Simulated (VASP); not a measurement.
# I (P6/mmm) in VASP: a series of runs

I is run at these levels: PBEsol; tasks: single point.

Program: VASP 6.6.1. These are calculated values, not measurements. Logs are shortened: lines on timing, memory, paths and dates and some standing lists are left out, and cuts for length are marked.

## 1. The cell of the first run

It takes space group P6/mmm (No. 191, hexagonal). Conventional cell: a = 2.776 Å, b = 2.776 Å, c = 2.594 Å, α = 90.00°, β = 90.00°, γ = 120.00°. I (site symmetry 6/mmm) has 8 I at 2.59 to 2.78 Å within 3.4 Å.

## 2. Single point, PBEsol

File INCAR:

```
  ALGO = Normal
  EDIFF = 1E-6
  ENCUT = 500
  GGA = PS
  GGA_COMPAT = F
  ISIF = 2
  ISMEAR = -1
  LASPH = T
  LCHARG = F
  LREAL = F
  LWAVE = F
  NBANDS = 10
  NELM = 120
  PREC = Accurate
  SIGMA = 0.1
```

File KPOINTS:

```
k-points
0
Gamma
  16 16 14
```

File POSCAR:

```
I
1.0
    2.7763324290      0.0000000000      0.0000000000
   -1.3881662145      2.4043744128      0.0000000000
    0.0000000000      0.0000000000      2.5941419216
I
1
Direct
    0.0000000000      0.0000000000      0.0000000000
```

Potentials or basis: VASP PAW PBE potentials, release 64 (I).

Command:

```sh
$ cat potpaw_PBE.64/I/POTCAR > POTCAR
$ mpirun -np 1 vasp_std > vasp.out
```

OUTCAR:

```text
EDIFF = 1E-6
   ENCUT = 500
   GGA = PS
   ISIF = 2
   ISMEAR = -1
   LASPH = T
   LREAL = F
   NELM = 120
   PREC = Accurate

 ion  position               nearest neighbor table
   1  0.000  0.000  0.000-

  LATTYP: Found a hexagonal cell.
 ALAT       =     2.7763324290
 C/A-ratio  =     0.9343772722

  Lattice vectors:

 A1 = (   2.7763324290,   0.0000000000,   0.0000000000)
 A2 = (  -1.3881662145,   2.4043744128,   0.0000000000)
 A3 = (   0.0000000000,   0.0000000000,   2.5941419216)

Analysis of symmetry for initial positions (statically):
=====================================================================
 Subroutine PRICEL returns:
 Original cell was already a primitive cell.

 Routine SETGRP: Setting up the symmetry group for a
 hexagonal supercell.

 Subroutine GETGRP returns: Found 24 space group operations
 (whereof 24 operations were pure point group operations)
 out of a pool of 24 trial point group operations.

The static configuration has the point symmetry D_6h.

Analysis of symmetry for dynamics (positions and initial velocities):
=====================================================================
 Subroutine PRICEL returns:
 Original cell was already a primitive cell.

 Routine SETGRP: Setting up the symmetry group for a
 hexagonal supercell.

 Subroutine GETGRP returns: Found 24 space group operations
 (whereof 24 operations were pure point group operations)
 out of a pool of 24 trial point group operations.

The dynamic configuration has the point symmetry D_6h.

 Subroutine INISYM returns: Found 24 space group operations
 (whereof 24 operations are pure point group operations),
 and found     1 'primitive' translations

----------------------------------------------------------------------------------------

                                     Primitive cell

  volume of cell :      17.3168

  direct lattice vectors                    reciprocal lattice vectors
     2.776332429  0.000000000  0.000000000     0.360187415  0.207954301  0.000000000
    -1.388166214  2.404374413  0.000000000     0.000000000  0.415908602  0.000000000
     0.000000000  0.000000000  2.594141922     0.000000000  0.000000000  0.385483921

  length of vectors
     2.776332429  2.776332429  2.594141922     0.415908602  0.415908602  0.385483921

  position of ions in fractional coordinates (direct lattice)
     0.000000000  0.000000000  0.000000000

  ion indices of the primitive-cell ions
   primitive index   ion index
                 1           1

----------------------------------------------------------------------------------------

 KPOINTS: k-points

Automatic generation of k-mesh.
 Grid dimensions read from file:
 generate k-points for:   16   16   14

 Generating k-lattice:

  Cartesian coordinates                     Fractional coordinates (reciprocal lattice)
     0.022511713  0.012997144  0.000000000     0.062500000  0.000000000  0.000000000
     0.000000000  0.025994288  0.000000000     0.000000000  0.062500000  0.000000000
     0.000000000  0.000000000  0.027534566     0.000000000  0.000000000  0.071428571

  Length of vectors
     0.025994288  0.025994288  0.027534566

  Shift w.r.t. Gamma in fractional coordinates (k-lattice)
     0.000000000  0.000000000  0.000000000

 Subroutine IBZKPT returns following result:
 ===========================================

 Found    240 irreducible k-points:

 Following reciprocal coordinates:
            Coordinates               Weight
  0.000000  0.000000  0.000000      1.000000
  0.062500  0.000000  0.000000      6.000000
  0.125000  0.000000  0.000000      6.000000
  0.187500  0.000000  0.000000      6.000000
  0.250000  0.000000  0.000000      6.000000
  0.312500  0.000000  0.000000      6.000000
[... 16 lines left out ...]
  0.187500  0.187500  0.000000      6.000000
  0.250000  0.187500  0.000000     12.000000
 [... further k-points ...]
   k-points           NKPTS =    240   k-points in BZ     NKDIM =    240   number of bands    NBANDS=     10
   number of dos      NEDOS =    301   number of ions     NIONS =      1
   total plane-waves  NPLWV =   8000
   dimension x,y,z NGX =    20 NGY =   20 NGZ =   20
   dimension x,y,z NGXF=    40 NGYF=   40 NGZF=   40
   ions per type =               1
   NGX,Y,Z   is equivalent  to a cutoff of  11.98, 11.98, 12.82 a.u.
   NGXF,Y,Z  is equivalent  to a cutoff of  23.95, 23.95, 25.63 a.u.
 SYSTEM =  unknown system
   PREC   = accura    normal or accurate (medium, high low for compatibility)
   ISTART =      0    job   : 0-new  1-cont  2-samecut
   ICHARG =      2    charge: 1-file 2-atom 10-const
   ISPIN  =      1    spin polarized calculation?
   LNONCOLLINEAR =      F non collinear calculations
   LSORBIT =      F    spin-orbit coupling
   LASPH  =      T    aspherical Exc in radial PAW
   ENCUT  =  500.0 eV  36.75 Ry    6.06 a.u.   5.06  5.06  4.73*2*pi/ulx,y,z
   NELM   =    120;   NELMIN=  2; NELMDL= -5     # of ELM steps
   EDIFF  = 0.1E-05   stopping-criterion for ELM
   LREAL  =      F    real-space projection
   EDIFFG = 0.1E-04   stopping-criterion for IOM
   NSW    =      0    number of steps for IOM
   IBRION =     -1    ionic relax: 0-MD 1-quasi-New 2-CG
   NFREE  =      0    steps in history (QN), initial steepest desc. (CG)
   ISIF   =      2    stress and relaxation
   ISYM   =      2    0-nonsym 1-usesym 2-fastsym
   POTIM  = 0.5000    time-step for ionic-motion
   TEBEG  =    0.0;   TEEND  =   0.0 temperature during run
   PSTRESS=    0.0 pullay stress
   NELECT =       7.0000    total number of electrons
   NUPDOWN=      -1.0000    fix difference up-down
   EMIN   =  10.00;   EMAX   =-10.00  energy-range for DOS
   EFERMI =   0.00;   METHOD = LEGACY
   ISMEAR =    -1;   SIGMA  =   0.10  broadening in eV -4-tet -1-fermi 0-gaus
   EFERMI_NEDOS =   21; number of points for ismear=-14 and -15
   IALGO  =     38    algorithm
   IMIX   =      4    mixing-type and parameters
     AMIX     =   0.40;   BMIX     =  1.00
     AMIX_MAG =   1.60;   BMIX_MAG =  1.00
  volume/ion in A,a.u.               =      17.32       116.86
  Fermi-wavevector in a.u.,A,eV,Ry     =   1.210464  2.287445 19.935558  1.465222
  Thomas-Fermi vector in A             =   2.346010
   LORBIT       =      0    0 simple, 1 ext, 2 COOP (PROOUT), +10 PAW based schemes
   GGA     = PS    functional components
   LHFCALC =     F    Hartree Fock is set to
   AEXX    =    0.0000 exact exchange contribution
   IVDW    =     0    specifies the selected vdW correction
   LEPSILON=     F    determine dielectric tensor
   LRPA    =     F    only Hartree local field effects (RPA)
 non-spin polarized calculation
  energy-cutoff  :      500.00
  volume of cell :       17.32
 maximum number of plane-waves:       454
   NGX = 11   NGY = 11   NGZ =  9

 number of electron       7.0000001 magnetization

 Free energy of the ion-electron system (eV)
  ---------------------------------------------------
  ext. energy  EPLUGINS =         0.00000000
  ---------------------------------------------------
  free energy    TOTEN  =         2.24009212 eV

  energy without entropy =        2.25924939  energy(sigma->0) =        2.24967076

 E-fermi :  17.3840     XC(G=0): -12.5489

 val. band max:       17.3720117211   @ k =   0.3125   0.1250   0.1429
 cond. band min:      17.3914515540   @ k =   0.1875   0.0000   0.0000
 fundamental gap:      0.0194398328
 Fermi energy:        17.3839658371

 k-point     1 :       0.0000    0.0000    0.0000
  band No.  band energies     occupation
      1      -4.4371      2.00000
      2      17.7269      0.06281
      3      19.3569      0.00000
      4      19.3569      0.00000
      5      22.0365      0.00000
      6      26.0134      0.00000
      7      26.2693      0.00000
      8      26.2693      0.00000
      9      28.0017      0.00000
     10      40.6521      0.00000

 k-point     2 :       0.0625    0.0000    0.0000
  band No.  band energies     occupation
      1      -4.3345      2.00000
      2      17.8327      0.02224
      3      18.3074      0.00020
      4      19.0406      0.00000
      5      22.3464      0.00000
      6      24.5802      0.00000
      7      26.7158      0.00000
      8      28.0864      0.00000
      9      28.7192      0.00000
     10      39.7150      0.00000

 k-point     3 :       0.1250    0.0000    0.0000
  band No.  band energies     occupation
      1      -4.0276      2.00000
      2      16.1805      1.99999
      3      18.1465      0.00098
      4      18.2860      0.00024
      5      22.4733      0.00000
      6      23.7994      0.00000
      7      27.8595      0.00000
      8      29.3955      0.00000
      9      31.2662      0.00000
     10      37.7369      0.00000

 k-point     4 :       0.1875    0.0000    0.0000
  band No.  band energies     occupation
      1      -3.5190      2.00000
      2      13.7873      2.00000
      3      17.3915      0.96259
      4      18.6556      0.00001
      5      21.9510      0.00000
      6      23.9266      0.00000
      7      29.3949      0.00000
      8      30.9381      0.00000
      9      34.2363      0.00000
     10      35.8015      0.00000
[... 222 lines left out ...]
 k-point    22 :       0.4375    0.1250    0.0000
  band No.  band energies     occupation
      1       0.8199      2.00000
      2       5.1438      2.00000
      3      12.2582      2.00000
      4      22.2130      0.00000
      5      23.1024      0.00000
      6      27.7482      0.00000
      7      29.0898      0.00000
      8      29.2734      0.00000
      9      33.6484      0.00000
     10      34.3710      0.00000

 k-point    23 :       0.1875    0.1875    0.0000
  band No.  band energies     occupation
      1      -1.7389      2.00000
      2       9.9182      2.00000
      3      12.6200      2.00000
      4      20.3344      0.00000
      5      24.6129      0.00000
      6      25.8198      0.00000
      7      28.3998      0.00000
      8      32.9243      0.00000
      9      34.2523      0.00000
     10      34.3352      0.00000

 k-point    24 :       0.2500    0.1875    0.0000
  band No.  band energies     occupation
      1      -0.8117      2.00000
      2       8.3548      2.00000
      3      11.4661      2.00000
      4      21.1298      0.00000
      5      25.1252      0.00000
      6      26.5084      0.00000
      7      29.3956      0.00000
      8      31.6065      0.00000
      9      32.8997      0.00000
     10      33.5502      0.00000

 [... further k-points ...]

------------------------ aborting loop because EDIFF is reached ----------------------------------------

  FORCE on cell =-STRESS in cart. coord.  units (eV):
  Direction    XX          YY          ZZ          XY          YZ          ZX
  --------------------------------------------------------------------------------------
  -------------------------------------------------------------------------------------
  Total       13.0263787     13.0263787     13.0233693      0.0000000     -0.0000000     -0.0000000
  in kB     1205.2218191   1205.2218191   1204.9433849      0.0000000     -0.0000000     -0.0000000
  external PRESSURE =    1205.1290077 kB  Pullay stress =       0.0000000 kB

 VOLUME and BASIS-vectors are now :
 -----------------------------------------------------------------------------
  energy-cutoff  :      500.00
  volume of cell :       17.32
      direct lattice vectors                 reciprocal lattice vectors
     2.776332429  0.000000000  0.000000000     0.360187415  0.207954301  0.000000000
    -1.388166214  2.404374413  0.000000000     0.000000000  0.415908602  0.000000000
     0.000000000  0.000000000  2.594141922     0.000000000  0.000000000  0.385483921

 POSITION                                       TOTAL-FORCE (eV/Angst)
 -----------------------------------------------------------------------------------
      0.00000      0.00000      0.00000         0.000000      0.000000      0.000000
 -----------------------------------------------------------------------------------
    total drift:                               -0.000000     -0.000000      0.000000

  FREE ENERGIE OF THE ION-ELECTRON SYSTEM (eV)
  ---------------------------------------------------
  free  energy   TOTEN  =         2.2400921206 eV

  energy  without entropy=        2.2592493915  energy(sigma->0) =        2.24967076
```

It took 15 s on 1 thread of Intel Xeon 8481C, shared host; peak memory 0.15 GiB.

What came out:

```yaml
Free_energy: 2.2401 eV
Pressure: 120.5 GPa
Band_gap_on_the_k_mesh: zero (an odd number of electrons rules out a gap without spin polarisation)
```

Caveat: the cell stands under pressure; the PAW data sets were made with another functional, which shifts forces and pressure a little; spin-orbit coupling is left out, which moves the levels of the heavy elements; an odd number of electrons without spin polarisation forces a metal; a magnetic or distorted state may lie lower.

## 3. Single point, PBEsol

File INCAR:

```
ALGO = Normal ; EDIFF = 1E-6
ENCUT = 500 ; GGA = PS
GGA_COMPAT = False ; ISIF = 2
ISMEAR = -1 ; LASPH = True
LCHARG = False ; LREAL = False
LWAVE = False ; NBANDS = 10
NELM = 120 ; PREC = Accurate
SIGMA = 0.1
```

KPOINTS is that of step 2.

File POSCAR:

```
I
1.0
    2.7767770157      0.0000000000      0.0000000000
   -1.3883885079      2.4047594362      0.0000000000
    0.0000000000      0.0000000000      2.5939564169
I
1
Direct
    0.0000000000      0.0000000000      0.0000000000
```

Potentials or basis: VASP PAW PBE potentials, release 64 (I).

Command:

```sh
$ cat potpaw_PBE.64/I/POTCAR > POTCAR
$ mpirun -np 1 vasp_std > vasp.out
```

Run time: 23 s. Hardware: 1 thread of Intel Xeon 8481C, shared host; peak memory 0.15 GiB.

The run converged. Its results:

```yaml
Free_energy: 2.2369 eV
Pressure: 120.4 GPa
Band_gap_on_the_k_mesh: zero (an odd number of electrons rules out a gap without spin polarisation)
```

Stress tensor (GPa, compression positive):
```
120.39   0.00   0.00
  0.00 120.39   0.00
  0.00   0.00 120.47
```

Levels at points of the mesh, in eV from the Fermi level:
```csv
k point,band 1,band 2,band 3,band 4,band 5,band 6,band 7
"(0.00, 0.00, 0.00)",-21.82,0.35,1.97,1.97,4.66,8.63,8.88
"(0.50, 0.00, 0.00)",-16.79,-12.57,-2.57,2.77,4.60,10.07,11.49
"(0.00, 0.00, 0.50)",-17.82,-13.01,5.57,5.57,10.02,11.21,11.97
"(0.50, 0.00, 0.50)",-12.15,-9.52,-9.24,-1.74,0.61,7.18,7.83
```

Caveat: the cell stands under pressure; the PAW data sets were made with another functional, which shifts forces and pressure a little; spin-orbit coupling is left out, which moves the levels of the heavy elements; an odd number of electrons without spin polarisation forces a metal; a magnetic or distorted state may lie lower.

## 4. Single point, PBEsol

File INCAR:

```
ALGO     = Normal         # electronic algorithm
EDIFF    = 1E-6           # SCF threshold, eV
ENCUT    = 500            # plane-wave cutoff, eV
GGA      = PS             # functional
GGA_COMPAT= F            
ISIF     = 2              # what is computed and relaxed
ISMEAR   = -1             # smearing method
LASPH    = T              # aspherical terms in the spheres
LCHARG   = F              # write CHGCAR
LREAL    = F              # projectors in reciprocal space
LWAVE    = F              # write WAVECAR
NBANDS   = 18             # bands
NELM     = 120            # most SCF steps
PREC     = Accurate       # precision mode
SIGMA    = 0.1            # smearing width, eV
```

File KPOINTS:

```
k-points
0
Gamma
  8 8 11
```

File POSCAR:

```
I
1.0
    4.6139341529      0.0000000000      0.0000000000
   -2.3069670765      3.9957841878      0.0000000000
    0.0000000000      0.0000000000      2.6974663451
I
3
Direct
    0.0000000000      0.0000000000      0.0000000000
    0.3333333333      0.6666666667      0.5000000000
    0.6666666667      0.3333333333      0.5000000000
```

Command:

```sh
$ cat potpaw_PBE.64/I/POTCAR > POTCAR
$ mpirun -np 1 vasp_std > vasp.out
```

Run time: 16 s. Hardware: 1 thread of Intel Xeon 8481C, shared host; peak memory 0.19 GiB.

The run converged. Its results:

```yaml
Free_energy: 5.5276 eV
Pressure: 120.4 GPa
Band_gap_on_the_k_mesh: zero (an odd number of electrons rules out a gap without spin polarisation)
```

Levels at points of the mesh, in eV from the Fermi level:
| k point | band 6 | band 7 | band 8 | band 9 | band 10 | band 11 | band 12 | band 13 | band 14 | band 15 |
| --- | --- | --- | --- | --- | --- | --- | --- | --- | --- | --- |
| (0.00, 0.00, 0.00) | -9.44 | -9.44 | -1.30 | 3.76 | 3.76 | 3.78 | 4.86 | 5.05 | 9.80 | 9.80 |
| (0.50, 0.00, 0.00) | -4.92 | -2.87 | -2.54 | -1.26 | 1.04 | 1.21 | 3.75 | 4.35 | 5.68 | 5.78 |

Caveat: the cell stands under pressure; the PAW data sets were made with another functional, which shifts forces and pressure a little; spin-orbit coupling is left out, which moves the levels of the heavy elements; an odd number of electrons without spin polarisation forces a metal; a magnetic or distorted state may lie lower.

## 5. The runs side by side

| cell | k mesh | gap on the mesh (eV) | pressure (GPa) |
| --- | --- | --- | --- |
| a = 2.776, b = 2.776, c = 2.594 Å, angles 90.0, 90.0, 120.0°, 1 atom, atomic positions A | 16 × 16 × 14 | none | 120.5 |
| a = 2.777, b = 2.777, c = 2.594 Å, angles 90.0, 90.0, 120.0°, 1 atom, atomic positions A | 16 × 16 × 14 | none | 120.4 |
| a = 4.614, b = 4.614, c = 2.697 Å, angles 90.0, 90.0, 120.0°, 3 atoms, atomic positions B | 8 × 8 × 11 | none | 120.4 |

Alike in all rows: task single point; level PBEsol; potentials or basis VASP PAW PBE potentials, release 64 (I); no spin polarisation; cutoff (eV) 500; smearing fermi-dirac 0.1 eV.

Caveats: the cell stands under pressure; the PAW data sets were made with another functional, which shifts forces and pressure a little; spin-orbit coupling is left out, which moves the levels of the heavy elements; an odd number of electrons without spin polarisation forces a metal; a magnetic or distorted state may lie lower.

Absolute energies hang on the potentials; compare differences alone.
